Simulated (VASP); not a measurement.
MgO: single point with r2SCAN

The system is MgO.

```
CELL_PARAMETERS angstrom
0.00000 2.09502 2.10666
2.09502 0.00000 2.10666
2.09502 2.09502 0.00000
ATOMIC_POSITIONS crystal
Mg 0.00000 0.00000 0.00000
O 0.50000 0.50000 0.50000
```

This cell differs from its parent crystal: epitaxial xy strain -0.3%.

* Program: VASP 6.6.1
* Task: single point
* Functional: r2SCAN
* Potentials or basis: VASP PAW PBE potentials, release 64 (Mg_sv, O)
* Cutoff: 920 eV
* k mesh: 10 × 10 × 10
* Occupations: gaussian, width 0.01 eV
* Spin: no spin polarisation

The pressure is 1.3 GPa and the band gap on the k mesh is 5.74 eV.

Stress tensor (GPa, compression positive):
```
1.73 0.00 0.00
0.00 1.73 0.00
0.00 0.00 0.45
```

Levels at points of the mesh, in eV from the valence-band top:
| k point | band 5 | band 6 | band 7 | band 8 | band 9 | band 10 | band 11 | band 12 |
| --- | --- | --- | --- | --- | --- | --- | --- | --- |
| (0.00, 0.00, 0.00) | -18.25 | -0.01 | -0.01 | 0.00 | 5.74 | 16.88 | 16.94 | 16.94 |
| (0.50, 0.00, 0.00) | -16.94 | -4.65 | -0.70 | -0.69 | 8.89 | 13.95 | 17.55 | 17.68 |
| (0.50, 0.50, 0.00) | -16.74 | -4.13 | -1.37 | -1.37 | 10.09 | 11.27 | 14.37 | 20.66 |
| (0.50, 0.00, 0.50) | -16.73 | -4.11 | -1.41 | -1.38 | 10.03 | 11.26 | 14.45 | 20.54 |

Wall time 2.2 min on 1 thread of Intel(R) Xeon(R) 6975P-C (Granite Rapids), on a shared host, peak memory 0.2 GiB.

Caveat: the cell differs from its parent crystal (epitaxial xy strain -0.3%); the PAW data sets were made with another functional, which shifts forces and pressure a little.
